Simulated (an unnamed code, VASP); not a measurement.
# One calculation of Cl, two programs

```
Cl
1.0
    10.00000    0.00000    0.00000
     0.00000   10.50000    0.00000
     0.00000    0.00000   11.00000
Cl
2
Direct
  0.50000 0.50000 0.40892
  0.50000 0.50000 0.59108
```

Alike in both runs: functional PBE; dispersion D3(BJ); k mesh 1 × 1 × 1; occupations gaussian, width 0.01 eV; no spin polarisation.

The unnamed code relaxed the structure, and its values are those at the end. VASP's run is a single point on that final structure, the one shown.

|  | VASP | unnamed code |
| --- | --- | --- |
| version | VASP 6.6.1 | unnamed code |
| potentials or method | VASP PAW PBE potentials, release 64 (Cl) | scalar-relativistic, plane waves, PAW |
| plane-wave cutoff (eV) | 400 | 420 |
| valence electrons in the cell | 14 | 14 |

```csv
,VASP,unnamed code,unnamed code less VASP
gap on the k mesh at the Fermi level (eV),3.00,2.95,-0.048
rms of the force components (eV/Å),0.109,0.000,-0.1092
```

The unnamed code's warnings: stress scf threshold loose, xc potential rough in thin density.

Time and hardware:

- unnamed code: 11 s of wall time on 2 threads of an Intel Xeon Platinum 8259CL (Skylake/Cascade Lake), started by `dft run input.yaml --threads 2 --pin off --max-ram 5120MiB --backend cpu --events-out ev --progress --plain --runs-dir out`.

Each run was timed once on a shared host, so it is rough. The unnamed code's time covers its whole relaxation, of 3 steps. The unnamed code was a development build. These times show the scale of the cost.
